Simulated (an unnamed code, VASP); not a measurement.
# One calculation of ReCl, two programs

File INCAR:

```
SYSTEM = ReCl
PREC = Accurate
ENCUT = 600
EDIFF = 1E-7
ISMEAR = 0
SIGMA = 0.1
LREAL = .False.
LASPH = .True.
NELM = 100
ALGO = Normal
ISIF = 3
LWAVE = .False.
LCHARG = .False.
GGA = PE
IBRION = 2
NSW = 100
EDIFFG = -0.01
```

The input KPOINTS:

```
Automatic mesh
0
Gamma
  18 18 6
  0 0 0
```

POSCAR

```
ReCl
1.0
    2.9386201824      0.0000000000      0.0000000000
   -1.4693100912      2.5449197300      0.0000000000
    0.0000000000      0.0000000000      8.3416303471
Re Cl
2 2
Direct
    0.3333333333      0.6666666667      0.0542664869
    0.6666666667      0.3333333333      0.5542664869
    0.3333333333      0.6666666667      0.3278335131
    0.6666666667      0.3333333333      0.8278335131
```

Input for the unnamed code:

```yaml
crystal:
  lattice:
    - [2.9386201824, 0.0, 0.0]
    - [-1.4693100912, 2.54491973, 0.0]
    - [0.0, 0.0, 8.3416303471]
  atoms:
    - { symbol: Re, position: [0.3333333333, 0.6666666667, 0.0542664869] }
    - { symbol: Re, position: [0.6666666667, 0.3333333333, 0.5542664869] }
    - { symbol: Cl, position: [0.3333333333, 0.6666666667, 0.3278335131] }
    - { symbol: Cl, position: [0.6666666667, 0.3333333333, 0.8278335131] }
basis:
  ecutwfc: 420
kpoints:
  mp_grid: { grid: [18, 18, 6] }
hamiltonian:
  xc: pbe
scf:
  occupations: { method: gaussian, width: 0.1 }
output:
  forces: true
  stress: true
  eigenvalues: true
relax:
  adjacent_minimum: "off"
  f_tol: 0.01
  max_steps: 80
  cell: { stress_tol: 0.05 }
```

Alike in both runs: task relaxation of cell and atoms; functional PBE; k mesh 18 × 18 × 6; occupations gaussian, width 0.1 eV; no spin polarisation.

|  | VASP | unnamed code |
| --- | --- | --- |
| version | VASP 6.6.1 | unnamed code |
| potentials or method | VASP PAW PBE potentials, release 64 (Re, Cl), cutoff 600 eV | scalar-relativistic, plane waves, PAW |
| valence electrons in the cell | 28 | 44 |

|  | VASP | unnamed code | unnamed code less VASP |
| --- | --- | --- | --- |
| gap on the k mesh at the Fermi level, each at its own relaxed structure (eV) | none | none | - |
| relaxed volume (Å³/atom) | 21.32 | 23.69 | +2.367 |
| relaxed length of the cell vector where the two differ most in proportion (Å) | 12.615 | 13.997 | +1.3820 |

A gap of «none» marks a metal or a gap that the smearing closes. One of these differences is far larger than is usual between the two programs; its cause wasn't traced. VASP's potentials hold 28 valence electrons a cell and the unnamed code's 44, so a difference there can come from the potentials and not from the codes.

Spin-orbit coupling is off throughout. Noted on VASP's run: the volume moved by over 15 %.

Time and hardware:

|  | unnamed code | VASP |
| --- | --- | --- |
| wall time | 16 min | not given |
| run on | 1 thread | 1 core |
| processor | Arm Neoverse V1 | Intel Xeon 6975P-C (Granite Rapids) |
| launch command | `dft run input.yaml --threads 1 --pin off --max-ram 2560MiB --backend cpu --events-out ev --progress --plain --runs-dir out` | `mpirun -np 1 vasp_std > vasp.out` |

Each run was timed once on a host shared with other jobs, which can slow it. The unnamed code's time covers its whole relaxation, of 31 steps. The unnamed code was a development build. These times show the scale of the cost.
